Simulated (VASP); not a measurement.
Write the native input for VASP 6.6.1 that does the following.

```yaml
Task: single point
Functional: LDA
Potentials_or_basis: VASP PAW LDA potentials, release 64 (P)
Cutoff: 500 eV
k_mesh: 18 × 18 × 18
Occupations: gaussian, width 0.1 eV
Spin: no spin polarisation
Dipole_correction: no
Further_INCAR_settings: ALGO = Normal; EDIFF = 1e-06; NBANDS = 8
```

The structure of P lies in POSCAR:

```
P
1.0
    2.3467942932      0.0000000000      0.0000000000
    0.0000000000      2.3467942932      0.0000000000
    0.0000000000      0.0000000000      2.3467942932
P
1
Direct
    0.0000000000      0.0000000000      0.0000000000
```

This isn't the form of P at room conditions, which is orthorhombic.

These files were run (other wordings do the same):

INCAR

```
SYSTEM = P
PREC     = Accurate       ! precision mode
ENCUT    = 500            ! plane-wave cutoff, eV
EDIFF    = 1E-6           ! SCF threshold, eV
ISMEAR   = 0              ! smearing method
SIGMA    = 0.1            ! smearing width, eV
LREAL    = .FALSE.        ! projectors in reciprocal space
LASPH    = .TRUE.         ! aspherical terms in the spheres
NELM     = 120            ! most SCF steps
ALGO     = Normal         ! electronic algorithm
ISIF     = 2              ! what is computed and relaxed
LWAVE    = .FALSE.        ! write WAVECAR
LCHARG   = .TRUE.         ! write CHGCAR
GGA      = CA             ! functional
LELF     = .TRUE.         ! ELF
LVHAR    = .TRUE.       
NBANDS   = 8              ! bands
GGA_COMPAT= .FALSE.
```

KPOINTS

```
Automatic mesh
0
G
  18 18 18
  0 0 0
```

Potentials or basis: VASP PAW LDA potentials, release 64 (P).

Launch:

```bash
$ cat potpaw_LDA.64/P/POTCAR > POTCAR
$ mpirun -np 1 vasp_std > vasp.out
```

Results of the run:

```
Pressure               : 12.3 GPa
Band gap on the k mesh : zero (an odd number of electrons rules out a gap without spin polarisation)
```

Caveat: the cell stands under pressure; an odd number of electrons without spin polarisation forces a metal; a magnetic or distorted state may lie lower.

It took 14 s on 1 thread of Intel Xeon 8481C, with other jobs on the host, peak memory 0.12 GiB.
